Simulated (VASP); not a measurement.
A run of VASP 6.6.1 is set up as follows.

The input INCAR:

```
PREC = Accurate
ENCUT = 600
EDIFF = 1E-6
ISMEAR = -1
SIGMA = 1.0
LREAL = F
LASPH = T
NELM = 120
ALGO = Normal
ISIF = 2
LWAVE = F
LCHARG = T
GGA = PE
LELF = T
LVHAR = T
NBANDS = 16
GGA_COMPAT = F
```

KPOINTS

```
Automatic mesh
0
Gamma
  15 15 8
```

The input POSCAR:

```
Co
1.0
    2.4583936733      0.0000000000      0.0000000000
   -1.2291968366      2.1290313736      0.0000000000
    0.0000000000      0.0000000000      3.9606917934
Co
2
Direct
    0.3333333333      0.6666666667      0.2500000000
    0.6666666667      0.3333333333      0.7500000000
```

Potentials or basis: VASP PAW PBE potentials, release 64 (Co).

Launch:

```bash
$ cat potpaw_PBE.64/Co/POTCAR > POTCAR
$ mpirun -np 1 vasp_std > vasp.out
```

Question: Predict the band gap on the k mesh.

Answer: Zero (band 9 reaches 11.42 eV, above the bottom of band 10 at 9.83 eV).

Question: Estimate the pressure.

Answer: 32.0 GPa.

Stress tensor (GPa, compression positive):
```
30.70  0.00  0.00
 0.00 30.70  0.00
 0.00  0.00 34.48
```

Caveat: the run has no spin polarisation. Spin polarisation is off, so any magnetic state and its effect on volume and gap are missing.

The PBE single point behind this (2 atoms in its input) took 36 s (wall time) on one MPI rank of AMD EPYC 9R45 (Zen 5). The host was shared, so the time is rough.
